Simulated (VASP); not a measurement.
# C (Im-3m) in VASP: single point with LDA

Aim: the single point of C with LDA.

Everything below comes from runs of VASP 6.6.1. Logs are shortened: lines on timing, memory, paths and dates and some standing lists are left out, and cuts for length are marked.

**1. The cell of the first run**

Symmetry: Im-3m, No. 229, cubic system. Conventional cell: a = 4.843 Å, b = 4.843 Å, c = 4.843 Å, α = 90.00°, β = 90.00°, γ = 90.00°. C (site symmetry 3m) has 4 C at 1.47 to 1.58 Å within 2.0 Å.

**2. Single point, LDA**

Input file INCAR:

```
SYSTEM = C
ALGO = Normal
EDIFF = 1E-6
ENCUT = 600
GGA = CA
GGA_COMPAT = .FALSE.
ISIF = 2
ISMEAR = 0
LASPH = .TRUE.
LCHARG = .FALSE.
LREAL = .FALSE.
LWAVE = .FALSE.
NBANDS = 26
NELM = 120
PREC = Accurate
SIGMA = 0.1
```

Input file KPOINTS:

```
k-points
0
G
  6 6 6
  0 0 0
```

Input file POSCAR:

```
C
1.0
   -2.4217198476      2.4217198476      2.4217198476
    2.4217198476     -2.4217198476      2.4217198476
    2.4217198476      2.4217198476     -2.4217198476
C
8
Direct
    0.3253069600      0.0000000000      0.0000000000
    0.6746930400      0.6746930400      0.6746930400
    0.0000000000      0.3253069600      0.0000000000
    0.0000000000      0.0000000000      0.3253069600
    0.0000000000      0.6746930400      0.0000000000
    0.3253069600      0.3253069600      0.3253069600
    0.6746930400      0.0000000000      0.0000000000
    0.0000000000      0.0000000000      0.6746930400
```

Potentials or basis: VASP PAW LDA potentials, release 64 (C).

Command:

```console
> cat potpaw_LDA.64/C/POTCAR > POTCAR
> mpirun -np 1 vasp_std > vasp.out
```

OUTCAR:

```text
SYSTEM = C
   EDIFF = 1E-6
   ENCUT = 600
   GGA = CA
   ISIF = 2
   ISMEAR = 0
   LASPH = .TRUE.
   LREAL = .FALSE.
   NELM = 120
   PREC = Accurate

 ion  position               nearest neighbor table
   1  0.325  0.000  0.000-   7 1.47   6 1.58   5 1.58   8 1.58
   2  0.675  0.675  0.675-   6 1.47   5 1.58   7 1.58   8 1.58
   3  0.000  0.325  0.000-   5 1.47   6 1.58   7 1.58   8 1.58
   4  0.000  0.000  0.325-   8 1.47   6 1.58   7 1.58   5 1.58
   5  0.000  0.675  0.000-   3 1.47   2 1.58   1 1.58   4 1.58
   6  0.325  0.325  0.325-   2 1.47   1 1.58   3 1.58   4 1.58
   7  0.675  0.000  0.000-   1 1.47   2 1.58   3 1.58   4 1.58
   8  0.000  0.000  0.675-   4 1.47   2 1.58   3 1.58   1 1.58

  LATTYP: Found a body centered cubic cell.
 ALAT       =     4.8434396952

  Lattice vectors:

 A1 = (  -2.4217198476,   2.4217198476,   2.4217198476)
 A2 = (   2.4217198476,  -2.4217198476,   2.4217198476)
 A3 = (   2.4217198476,   2.4217198476,  -2.4217198476)

Analysis of symmetry for initial positions (statically):
=====================================================================
 Subroutine PRICEL returns:
 Original cell was already a primitive cell.

 Routine SETGRP: Setting up the symmetry group for a
 body centered cubic supercell.

 Subroutine GETGRP returns: Found 48 space group operations
 (whereof 48 operations were pure point group operations)
 out of a pool of 48 trial point group operations.

The static configuration has the point symmetry O_h .

Analysis of symmetry for dynamics (positions and initial velocities):
=====================================================================
 Subroutine PRICEL returns:
 Original cell was already a primitive cell.

 Routine SETGRP: Setting up the symmetry group for a
 body centered cubic supercell.

 Subroutine GETGRP returns: Found 48 space group operations
 (whereof 48 operations were pure point group operations)
 out of a pool of 48 trial point group operations.

The dynamic configuration has the point symmetry O_h .

 Subroutine INISYM returns: Found 48 space group operations
 (whereof 48 operations are pure point group operations),
 and found     1 'primitive' translations

----------------------------------------------------------------------------------------

                                     Primitive cell

  volume of cell :      56.8109

  direct lattice vectors                    reciprocal lattice vectors
    -2.421719848  2.421719848  2.421719848     0.000000000  0.206464840  0.206464840
     2.421719848 -2.421719848  2.421719848     0.206464840  0.000000000  0.206464840
     2.421719848  2.421719848 -2.421719848     0.206464840  0.206464840  0.000000000

  length of vectors
     4.194541818  4.194541818  4.194541818     0.291985376  0.291985376  0.291985376

  position of ions in fractional coordinates (direct lattice)
     0.325306960  0.000000000  0.000000000
     0.674693040  0.674693040  0.674693040
     0.000000000  0.325306960  0.000000000
     0.000000000  0.000000000  0.325306960
     0.000000000  0.674693040  0.000000000
     0.325306960  0.325306960  0.325306960
     0.674693040  0.000000000  0.000000000
     0.000000000  0.000000000  0.674693040

  ion indices of the primitive-cell ions
   primitive index   ion index
                 1           1
                 2           2
                 3           3
                 4           4
                 5           5
                 6           6
                 7           7
                 8           8

----------------------------------------------------------------------------------------

 KPOINTS: k-points

Automatic generation of k-mesh.
 Grid dimensions read from file:
 generate k-points for:    6    6    6

 Generating k-lattice:

  Cartesian coordinates                     Fractional coordinates (reciprocal lattice)
     0.000000000  0.034410807  0.034410807     0.166666667  0.000000000  0.000000000
     0.034410807  0.000000000  0.034410807     0.000000000  0.166666667  0.000000000
     0.034410807  0.034410807  0.000000000     0.000000000  0.000000000  0.166666667

  Length of vectors
     0.048664229  0.048664229  0.048664229

  Shift w.r.t. Gamma in fractional coordinates (k-lattice)
     0.000000000  0.000000000  0.000000000

 Subroutine IBZKPT returns following result:
 ===========================================

 Found     16 irreducible k-points:

 Following reciprocal coordinates:
            Coordinates               Weight
  0.000000  0.000000  0.000000      1.000000
  0.166667  0.000000  0.000000     12.000000
  0.333333  0.000000  0.000000     12.000000
  0.500000  0.000000  0.000000      6.000000
  0.166667  0.166667  0.000000     24.000000
  0.333333  0.166667 -0.000000     48.000000
[... 8 lines left out ...]
  0.500000  0.500000  0.333333     12.000000
  0.500000  0.500000  0.500000      1.000000
   k-points           NKPTS =     16   k-points in BZ     NKDIM =     16   number of bands    NBANDS=     26
   number of dos      NEDOS =    301   number of ions     NIONS =      8
   total plane-waves  NPLWV =  46656
   dimension x,y,z NGX =    36 NGY =   36 NGZ =   36
   dimension x,y,z NGXF=    72 NGYF=   72 NGZF=   72
   ions per type =               8
   NGX,Y,Z   is equivalent  to a cutoff of  14.27, 14.27, 14.27 a.u.
   NGXF,Y,Z  is equivalent  to a cutoff of  28.54, 28.54, 28.54 a.u.
 SYSTEM =  C
   PREC   = accura    normal or accurate (medium, high low for compatibility)
   ISTART =      0    job   : 0-new  1-cont  2-samecut
   ICHARG =      2    charge: 1-file 2-atom 10-const
   ISPIN  =      1    spin polarized calculation?
   LNONCOLLINEAR =      F non collinear calculations
   LSORBIT =      F    spin-orbit coupling
   LASPH  =      T    aspherical Exc in radial PAW
   ENCUT  =  600.0 eV  44.10 Ry    6.64 a.u.   8.38  8.38  8.38*2*pi/ulx,y,z
   NELM   =    120;   NELMIN=  2; NELMDL= -5     # of ELM steps
   EDIFF  = 0.1E-05   stopping-criterion for ELM
   LREAL  =      F    real-space projection
   EDIFFG = 0.1E-04   stopping-criterion for IOM
   NSW    =      0    number of steps for IOM
   IBRION =     -1    ionic relax: 0-MD 1-quasi-New 2-CG
   NFREE  =      0    steps in history (QN), initial steepest desc. (CG)
   ISIF   =      2    stress and relaxation
   ISYM   =      2    0-nonsym 1-usesym 2-fastsym
   POTIM  = 0.5000    time-step for ionic-motion
   TEBEG  =    0.0;   TEEND  =   0.0 temperature during run
   PSTRESS=    0.0 pullay stress
   NELECT =      32.0000    total number of electrons
   NUPDOWN=      -1.0000    fix difference up-down
   EMIN   =  10.00;   EMAX   =-10.00  energy-range for DOS
   EFERMI =   0.00;   METHOD = LEGACY
   ISMEAR =     0;   SIGMA  =   0.10  broadening in eV -4-tet -1-fermi 0-gaus
   EFERMI_NEDOS =   21; number of points for ismear=-14 and -15
   IALGO  =     38    algorithm
   IMIX   =      4    mixing-type and parameters
     AMIX     =   0.40;   BMIX     =  1.00
     AMIX_MAG =   1.60;   BMIX_MAG =  1.00
  volume/ion in A,a.u.               =       7.10        47.92
  Fermi-wavevector in a.u.,A,eV,Ry     =   1.352013  2.554934 24.870629  1.827940
  Thomas-Fermi vector in A             =   2.479387
   LORBIT       =      0    0 simple, 1 ext, 2 COOP (PROOUT), +10 PAW based schemes
   GGA     = CA    functional components
   LHFCALC =     F    Hartree Fock is set to
   AEXX    =    0.0000 exact exchange contribution
   IVDW    =     0    specifies the selected vdW correction
   LEPSILON=     F    determine dielectric tensor
   LRPA    =     F    only Hartree local field effects (RPA)
 non-spin polarized calculation
 Gauss-broadening in eV      SIGMA  =   0.10
  energy-cutoff  :      600.00
  volume of cell :       56.81
 maximum number of plane-waves:      1926
 NGX is ok and might be reduce to    36

 number of electron      32.0000001 magnetization

 Free energy of the ion-electron system (eV)
  ---------------------------------------------------
  ext. energy  EPLUGINS =         0.00000000
  ---------------------------------------------------
  free energy    TOTEN  =       -75.29249697 eV

  energy without entropy =      -75.29249697  energy(sigma->0) =      -75.29249697

 E-fermi :   7.1438     XC(G=0): -11.9485

 val. band max:        6.6944628259   @ k =   0.5000   0.5000   0.5000
 cond. band min:       9.5862534039   @ k =   0.1667   0.1667   0.1667
 fundamental gap:      2.8917905780
 Fermi energy:         7.1438194829

 k-point     1 :       0.0000    0.0000    0.0000
  band No.  band energies     occupation
      1     -14.1446      2.00000
      2      -6.0037      2.00000
      3      -6.0037      2.00000
      4      -6.0037      2.00000
      5      -4.9729      2.00000
      6      -4.9729      2.00000
[... 18 lines left out ...]
     25      18.1668      0.00000
     26      18.1668      0.00000

 k-point     2 :       0.1667    0.0000    0.0000
  band No.  band energies     occupation
      1     -13.9745      2.00000
      2      -7.4642      2.00000
      3      -6.7539      2.00000
      4      -5.9457      2.00000
      5      -5.1369      2.00000
      6      -4.9987      2.00000
[... 18 lines left out ...]
     25      17.8799      0.00000
     26      18.0546      0.00000

 k-point     3 :       0.3333    0.0000    0.0000
  band No.  band energies     occupation
      1     -13.5560      2.00000
      2      -8.9650      2.00000
      3      -7.4276      2.00000
      4      -5.8259      2.00000
      5      -5.4210      2.00000
      6      -5.1381      2.00000
[... 340 lines left out ...]
 k-point    15 :       0.5000    0.5000    0.3333
  band No.  band energies     occupation
      1     -12.7939      2.00000
      2      -9.1582      2.00000
      3      -8.7541      2.00000
      4      -8.4465      2.00000
      5      -3.0121      2.00000
      6      -2.7741      2.00000
[... 18 lines left out ...]
     25      16.6939      0.00000
     26      17.1479      0.00000

 k-point    16 :       0.5000    0.5000    0.5000
  band No.  band energies     occupation
      1     -12.5785      2.00000
      2      -8.9715      2.00000
      3      -8.9715      2.00000
      4      -8.9715      2.00000
      5      -3.1443      2.00000
      6      -3.1443      2.00000
[... 18 lines left out ...]
     25      16.1314      0.00000
     26      16.1314      0.00000

------------------------ aborting loop because EDIFF is reached ----------------------------------------

  FORCE on cell =-STRESS in cart. coord.  units (eV):
  Direction    XX          YY          ZZ          XY          YZ          ZX
  --------------------------------------------------------------------------------------
  -------------------------------------------------------------------------------------
  Total       -1.4449447     -1.4449447     -1.4449447      0.0000000      0.0000000      0.0000000
  in kB      -40.7502349    -40.7502349    -40.7502349      0.0000000      0.0000000      0.0000000
  external PRESSURE =     -40.7502349 kB  Pullay stress =       0.0000000 kB

 VOLUME and BASIS-vectors are now :
 -----------------------------------------------------------------------------
  energy-cutoff  :      600.00
  volume of cell :       56.81
      direct lattice vectors                 reciprocal lattice vectors
    -2.421719848  2.421719848  2.421719848     0.000000000  0.206464840  0.206464840
     2.421719848 -2.421719848  2.421719848     0.206464840  0.000000000  0.206464840
     2.421719848  2.421719848 -2.421719848     0.206464840  0.206464840  0.000000000

 POSITION                                       TOTAL-FORCE (eV/Angst)
 -----------------------------------------------------------------------------------
     -0.78780      0.78780      0.78780        -0.018435      0.018435      0.018435
      1.63392      1.63392      1.63392        -0.018435     -0.018435     -0.018435
      0.78780     -0.78780      0.78780         0.018435     -0.018435      0.018435
      0.78780      0.78780     -0.78780         0.018435      0.018435     -0.018435
      1.63392     -1.63392      1.63392        -0.018435      0.018435     -0.018435
      0.78780      0.78780      0.78780         0.018435      0.018435      0.018435
     -1.63392      1.63392      1.63392         0.018435     -0.018435     -0.018435
      1.63392      1.63392     -1.63392        -0.018435     -0.018435      0.018435
 -----------------------------------------------------------------------------------
    total drift:                                0.000000     -0.000000      0.000000

  FREE ENERGIE OF THE ION-ELECTRON SYSTEM (eV)
  ---------------------------------------------------
  free  energy   TOTEN  =       -75.2924969748 eV

  energy  without entropy=      -75.2924969748  energy(sigma->0) =      -75.29249697
```

Wall time 44 s (1 thread of Intel Xeon 8481C, shared host); peak memory 0.16 GiB.

Results:

```
Free energy            : -75.2925 eV
Pressure               : -4.1 GPa
Largest force          : 0.032 eV/Å
Band gap on the k mesh : 2.89 eV (least direct gap 3.79 eV)
```

Forces in eV/Å, atoms in the order of the input:
```
C   -0.018  0.018  0.018
C   -0.018 -0.018 -0.018
C    0.018 -0.018  0.018
C    0.018  0.018 -0.018
C   -0.018  0.018 -0.018
C    0.018  0.018  0.018
C    0.018 -0.018 -0.018
C   -0.018 -0.018  0.018
```

Caveat: the cell stands under tension. A k mesh can miss the band edges.
